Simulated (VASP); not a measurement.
# SnSe2 (P-3m1) in VASP: notebook, part 2 of 2

VASP 6.6.1. Earlier steps stand in the parts before.

## 3. Relaxation of the atoms, r2SCAN (strain along c alone, the other axes held: +4.0 %)

POSCAR reads:

```
SnSe2
1.0
    3.8405603077      0.0000000000      0.0000000000
   -1.9202801539      3.3260227912      0.0000000000
    0.0000000000      0.0000000000      6.7856171339
Sn Se
1 2
Direct
    0.0000000000      0.0000000000      0.0000000000
    0.6666666667      0.3333333333      0.7633438561
    0.3333333333      0.6666666667      0.2366561439
```

INCAR.step1 reads:

```
  ALGO = Normal
  EDIFF = 1E-4
  ENCUT = 520
  GGA = PE
  ISMEAR = 0
  KPAR = 4
  LASPH = True
  LCHARG = False
  LREAL = False
  LWAVE = True
  NELM = 80
  PREC = Accurate
  SIGMA = 0.02
```

INCAR.step2 reads:

```
  ALGO = Normal
  EDIFF = 1E-7
  EDIFFG = -0.008
  ENCUT = 520
  IBRION = 2
  ISIF = 2
  ISMEAR = 0
  ISTART = 1
  KPAR = 4
  LASPH = True
  LCHARG = False
  LMIXTAU = True
  LREAL = False
  LWAVE = False
  METAGGA = R2SCAN
  NELM = 80
  NSW = 60
  PREC = Accurate
  SIGMA = 0.02
```

KPOINTS reads:

```
k-points
0
Gamma
  12 12 4
```

Potentials or basis: VASP PAW PBE potentials, release 64 (Sn_d, Se).

Command:

```console
> cat potpaw_PBE.64/Sn_d/POTCAR potpaw_PBE.64/Se/POTCAR > POTCAR
> cp INCAR.step1 INCAR
> mpirun -np 4 vasp_std > vasp.out
> cp INCAR.step2 INCAR
> mpirun -np 4 vasp_std > vasp.out
```

OUTCAR:

```text
EDIFF = 1E-7
   EDIFFG = -0.008
   ENCUT = 520
   IBRION = 2
   ISIF = 2
   ISMEAR = 0
   ISTART = 1
   LASPH = True
   LREAL = False
   METAGGA = R2SCAN
   NELM = 80
   NSW = 60
   PREC = Accurate

 ion  position               nearest neighbor table
   1  0.000  0.000  0.000-   2 2.74   3 2.74   3 2.74   2 2.74   2 2.74   3 2.74
   2  0.667  0.333  0.763-   1 2.74   1 2.74   1 2.74
   3  0.333  0.667  0.237-   1 2.74   1 2.74   1 2.74

  LATTYP: Found a hexagonal cell.
 ALAT       =     3.8405603077
 C/A-ratio  =     1.7668299910

  Lattice vectors:

 A1 = (   3.8405603077,   0.0000000000,   0.0000000000)
 A2 = (  -1.9202801539,   3.3260227912,   0.0000000000)
 A3 = (   0.0000000000,   0.0000000000,   6.7856171339)

Analysis of symmetry for initial positions (statically):
[... 296 lines left out ...]
  energy without entropy =      -54.63538913  energy(sigma->0) =      -54.63538913

 E-fermi :   2.7847     XC(G=0):  -9.3373

 val. band max:        2.6370803841   @ k =   0.1667   0.0000   0.0000
 cond. band min:       3.6670956236   @ k =   0.5000   0.0000   0.5000
 fundamental gap:      1.0300152395
 Fermi energy:         2.7846810192

 k-point     1 :       0.0000    0.0000    0.0000
  band No.  band energies     occupation
      1     -19.1457      2.00000
      2     -19.1457      2.00000
      3     -19.0908      2.00000
      4     -19.0840      2.00000
      5     -19.0840      2.00000
      6     -11.3890      2.00000
[... 457 lines left out ...]
      4     -19.0826      2.00000
      5     -19.0816      2.00000
      6     -11.0894      2.00000
[... 9 lines left out ...]
     16       8.2620      0.00000
     17       8.2926      0.00000

 [... further k-points ...]

------------------------ aborting loop because EDIFF is reached ----------------------------------------

  FORCE on cell =-STRESS in cart. coord.  units (eV):
  Direction    XX          YY          ZZ          XY          YZ          ZX
  --------------------------------------------------------------------------------------
  -------------------------------------------------------------------------------------
  Total       -0.0757403     -0.0757403     -0.2093636      0.0000000      0.0000000      0.0000000
  in kB       -1.4000008     -1.4000008     -3.8699261      0.0000000      0.0000000      0.0000000
  external PRESSURE =      -2.2233093 kB  Pullay stress =       0.0000000 kB
[... 18 lines left out ...]
  FREE ENERGIE OF THE ION-ELECTRON SYSTEM (eV)
  ---------------------------------------------------
  free  energy   TOTEN  =       -54.6353891276 eV

  energy  without entropy=      -54.6353891276  energy(sigma->0) =      -54.63538913

 reached required accuracy - stopping structural energy minimisation
```

It took 7.2 min on 4 MPI ranks of Oxide Virtual Turin-like, shared host; peak memory 0.27 GiB.

Results:

- Free energy: -54.6354 eV
- Energy gained by relaxing: 2.8 meV/atom
- Ionic steps: 4
- Pressure after relaxing: -0.2 GPa
- Band gap on the k mesh: 1.03 eV (least direct gap 1.44 eV)

Stress tensor (GPa, compression positive):
```
-0.14  0.00  0.00
 0.00 -0.14  0.00
 0.00  0.00 -0.39
```

The path:
| step | energy change (eV) | largest force (eV/Å) | pressure (GPa) |
| --- | --- | --- | --- |
| 1 | 0.0000 | 0.2850 | -1.18 |
| 2 | -0.0060 | 0.1510 | -0.73 |
| 3 | -0.0083 | 0.0092 | -0.26 |
| 4 | -0.0083 | 0.0002 | -0.22 |

Final structure:
```
CELL_PARAMETERS angstrom
3.84056 0.00000 0.00000
-1.92028 3.32602 0.00000
0.00000 0.00000 6.78562
ATOMIC_POSITIONS crystal
Sn 0.00000 0.00000 0.00000
Se 0.66667 0.33333 0.76761
Se 0.33333 0.66667 0.23239
```

Levels at points of the mesh, in eV from the valence-band top:
| k point | band 9 | band 10 | band 11 | band 12 | band 13 | band 14 | band 15 | band 16 | band 17 |
| --- | --- | --- | --- | --- | --- | --- | --- | --- | --- |
| (0.00, 0.00, 0.00) | -0.51 | -0.51 | -0.44 | -0.14 | -0.14 | 1.57 | 3.64 | 5.06 | 5.06 |
| (0.50, 0.00, 0.00) | -4.37 | -2.53 | -2.35 | -0.84 | -0.28 | 1.27 | 4.41 | 6.09 | 6.15 |
| (0.00, 0.00, 0.50) | -1.65 | -0.54 | -0.54 | -0.09 | -0.09 | 2.54 | 3.58 | 4.96 | 4.96 |
| (0.50, 0.00, 0.50) | -4.55 | -2.29 | -2.08 | -0.66 | -0.42 | 1.03 | 4.75 | 5.36 | 6.27 |

Caveat: the cell differs from its parent crystal (strain along c alone, the other axes held: +4.0 %); the PAW data sets were made with another functional, which shifts forces and pressure a little; spin-orbit coupling is left out, which moves the levels of the heavy elements. A k mesh can miss the band edges.
